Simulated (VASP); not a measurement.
Write the native input for VASP 6.6.1 that does the following.

```yaml
Task: single point
Functional: PBE
Potentials_or_basis: VASP PAW PBE potentials, release 64 (Al, V_sv, N)
Cutoff: 520 eV
k_mesh: 12 × 12 × 4
Occupations: gaussian, width 0.1 eV
Spin: no spin polarisation
Dipole_correction: no
Further_INCAR_settings: ALGO = Normal; EDIFF = 1e-06; NBANDS = 26
```

The structure of Al4VN2 lies in POSCAR:

```
Al4VN2
1.0
    2.9999686467      0.0000000000      0.0000000000
   -1.4999843234      2.5980490586      0.0000000000
    0.0000000000      0.0000000000     12.0776536386
Al V N
4 1 2
Direct
    0.6666666667      0.3333333333      0.3842218887
    0.3333333333      0.6666666667      0.1669054312
    0.3333333333      0.6666666667      0.6157781113
    0.6666666667      0.3333333333      0.8330945688
    0.0000000000      0.0000000000      0.0000000000
    0.3333333333      0.6666666667      0.3231275700
    0.6666666667      0.3333333333      0.6768724300
```

These files were run (other wordings do the same):

INCAR

```
PREC = Accurate
ENCUT = 520
EDIFF = 1E-6
ISMEAR = 0
SIGMA = 0.1
LREAL = F
LASPH = T
NELM = 100
ALGO = Normal
ISIF = 2
LWAVE = F
LCHARG = F
GGA = PE
NBANDS = 26
```

KPOINTS

```
regular mesh
0
Gamma
  12 12 4
```

Potentials or basis: VASP PAW PBE potentials, release 64 (Al, V_sv, N).

Command:

```sh
$ cat potpaw_PBE.64/Al/POTCAR potpaw_PBE.64/V_sv/POTCAR potpaw_PBE.64/N/POTCAR > POTCAR
$ mpirun -np 1 vasp_std > vasp.out
```

Results of the run:

| Property | Result |
| --- | --- |
| Pressure | -0.1 GPa |
| Largest force | 0.023 eV/Å |
| Band gap on the k mesh | zero (an odd number of electrons rules out a gap without spin polarisation) |

Caveat: the run has no spin polarisation.

Wall time 4.6 min on 1 thread of Intel Xeon 8259CL (shared host), peak memory 0.32 GiB.
